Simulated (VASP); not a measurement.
A run of VASP 6.6.1 is set up as follows.

INCAR

```
ALGO = Normal
EDIFF = 1E-7
ENCUT = 520
GGA = PE
ISIF = 2
ISMEAR = -1
LASPH = T
LCHARG = F
LREAL = Auto
LWAVE = F
NBANDS = 86
NELM = 100
PREC = Accurate
SIGMA = 0.052
```

File KPOINTS:

```
k-points
0
Gamma
  2 2 2
```

Contents of POSCAR:

```
GaAs
1.0
    0.0000000000      5.6661663819      5.6661663819
    5.6661663819      0.0000000000      5.6661663819
    5.6661663819      5.6661663819      0.0000000000
Ga As
8 8
Direct
   -0.0069299942      0.0048866373     -0.0101277471
   -0.0091418071      0.0040222963      0.4987370313
    0.0076113190      0.5023380551     -0.0016226138
    0.0089339946      0.4942808437      0.4944613891
    0.5097712113      0.0122782310     -0.0176494111
    0.5182480185     -0.0222288743      0.5119917603
    0.4924693015      0.5039783175     -0.0001385416
    0.4903005512      0.5111418029      0.4967604744
    0.1235854108      0.1271412541      0.1141827572
    0.1205309647      0.1370945446      0.6203041462
    0.1286480931      0.6240677138      0.1256397098
    0.1214838135      0.6267603633      0.6318834038
    0.6306093502      0.1198296086      0.1241304001
    0.6174197445      0.1243276234      0.6301519863
    0.6189222595      0.6192334047      0.1513159767
    0.6283194421      0.6115904946      0.6280647726
```

Potentials or basis: VASP PAW PBE potentials, release 64 (Ga_d, As).

Command:

```bash
$ cat potpaw_PBE.64/Ga_d/POTCAR potpaw_PBE.64/As/POTCAR > POTCAR
$ mpirun -np 1 vasp_std > vasp.out
```

Estimate the pressure.

3.9 GPa.

Predict the largest force.

2.807 eV/Å.

Predict the band gap on the k mesh.

0.32 eV.

Stress tensor (GPa, compression positive):
```
 4.02  0.85 -0.87
 0.85  3.79 -0.79
-0.87 -0.79  3.99
```

Caveat: the k points lie up to 0.48 Å⁻¹ apart; forces of over 1 eV/Å act on the atoms, so gaps and moduli don't describe the material at rest.

The PBE single point behind this (16 atoms in its input) needed 15 min (wall time) on one MPI rank of Intel Xeon 8259CL. The host was shared, so the time is rough.
